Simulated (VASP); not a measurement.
A run of VASP 6.6.1 is set up as follows.

File INCAR:

```
SYSTEM = ZnAs2C
ALGO = Normal ; EDIFF = 1E-6
EDIFFG = -0.005 ; ENCUT = 600
GGA = PE ; IBRION = 2
ISIF = 3 ; ISMEAR = -1
LASPH = .TRUE. ; LCHARG = .FALSE.
LREAL = .FALSE. ; LWAVE = .FALSE.
NELM = 100 ; NSW = 80
PREC = Accurate ; SIGMA = 0.02
```

The input KPOINTS:

```
k-points
0
G
  12 12 4
  0 0 0
```

The input POSCAR:

```
ZnAs2C
1.0
    3.4937888698      0.0000000000      0.0000000000
   -1.7468944349      3.0257099167      0.0000000000
    0.0000000000      0.0000000000      5.7053572244
Zn C As
1 1 2
Direct
    0.3333333333      0.6666666667      0.0000000000
    0.6666666667      0.3333333333      0.5000000000
    0.3333333333      0.6666666667      0.3750000000
    0.6666666667      0.3333333333      0.8750000000
```

Potentials or basis: VASP PAW PBE potentials, release 64 (Zn, C, As).

Launch:

```bash
$ cat potpaw_PBE.64/Zn/POTCAR potpaw_PBE.64/C/POTCAR potpaw_PBE.64/As/POTCAR > POTCAR
$ mpirun -np 1 vasp_std > vasp.out
```

(1) What does it give for the relaxed cell?

(2) What does it give for the space group after relaxing (to 0.05 Å)?

(3) What does it give for the relaxed volume?

(4) Estimate the band gap on the k mesh.

Results:

(1) a = 3.621 Å, b = 3.621 Å, c = 6.285 Å, α = 90.00°, β = 90.00°, γ = 120.00°.

(2) P3m1 (No. 156).

(3) 17.84 Å³/atom.

(4) zero (band 13 reaches 5.58 eV, above the bottom of band 14 at 3.86 eV).

Caveat: the volume moved by over 15 % at a fixed basis, so the end points are rough.

Cost: the PBE cell relaxation behind this (4 atoms in its input) needed 15 min of wall time on one MPI rank of Intel Xeon Platinum 8259CL (Skylake/Cascade Lake). The host was shared with other jobs, which can slow a run.
